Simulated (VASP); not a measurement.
AlGaN2:

```
Al Ga N
1.0
     3.15000    0.00000    0.00000
    -1.57500    2.72798    0.00000
     0.00000    0.00000   10.16000
Al Ga N
2 2 4
Direct
  0.33333 0.66667 0.50984
  0.66667 0.33333 0.75492
  0.33333 0.66667 0.00000
  0.66667 0.33333 0.25492
  0.33333 0.66667 0.19193
  0.66667 0.33333 0.44685
  0.33333 0.66667 0.69685
  0.66667 0.33333 0.94193
```

- Program: VASP 6.6.1
- Task: relaxation of cell and atoms
- Functional: LDA
- Potentials or basis: VASP PAW LDA potentials, release 64 (Al, Ga_d, N)
- Cutoff: 600 eV
- k mesh: 8 × 8 × 3
- Occupations: gaussian, width 0.01 eV
- Spin: no spin polarisation

At the start: pressure -4.1 GPa; volume 10.91 Å³/atom.

Q: Where does the relaxation end?

A: Over 16 steps the energy falls by 10.4 meV/atom and the volume is 10.68 Å³/atom (-2.2 %); space group P3m1 (No. 156, to 0.05 Å).

Step by step:
| step | energy change (eV) | largest force (eV/Å) | pressure (GPa) | volume (Å³) |
| --- | --- | --- | --- | --- |
| 1 | 0.0000 | 0.9015 | -4.15 | 87.31 |
| 2 | -0.0228 | 0.7534 | 4.38 | 83.78 |
| 3 | -0.0631 | 0.3506 | 0.36 | 85.32 |
| 4 | -0.0770 | 0.1840 | 0.29 | 85.32 |
| 5 | -0.0819 | 0.1400 | 0.25 | 85.32 |
| 6 | -0.0817 | 0.1477 | -0.30 | 85.55 |
| 7 | -0.0828 | 0.0128 | -0.02 | 85.43 |
| 8 | -0.0828 | 0.0144 | -0.03 | 85.43 |
| 9 | -0.0828 | 0.0069 | 0.03 | 85.41 |
| 10 | -0.0828 | 0.0057 | 0.00 | 85.42 |
| 11 | -0.0828 | 0.0057 | 0.02 | 85.42 |
| 12 | -0.0828 | 0.0030 | -0.02 | 85.43 |
| 13 | -0.0828 | 0.0033 | 0.00 | 85.43 |
| 14 | -0.0828 | 0.0029 | -0.01 | 85.43 |
| 15 | -0.0828 | 0.0033 | -0.01 | 85.43 |
| 16 | -0.0828 | 0.0019 | 0.01 | 85.42 |

Final structure:
```
CELL_PARAMETERS angstrom
3.12347 0.00000 0.00000
-1.56173 2.70500 0.00000
0.00000 0.00000 10.11015
ATOMIC_POSITIONS crystal
Al 0.33333 0.66667 0.50767
Al 0.66667 0.33333 0.75152
Ga 0.33333 0.66667 0.00243
Ga 0.66667 0.33333 0.25829
N 0.33333 0.66667 0.19447
N 0.66667 0.33333 0.45089
N 0.33333 0.66667 0.69403
N 0.66667 0.33333 0.93795
```

Time and hardware: the LDA cell relaxation behind this (8 atoms in its input) needed 11 min of wall time on one MPI rank of Intel Xeon Platinum 8259CL (Skylake/Cascade Lake). Command: `mpirun -np 1 vasp_std > vasp.out`. The host was shared with other jobs, which can slow a run.
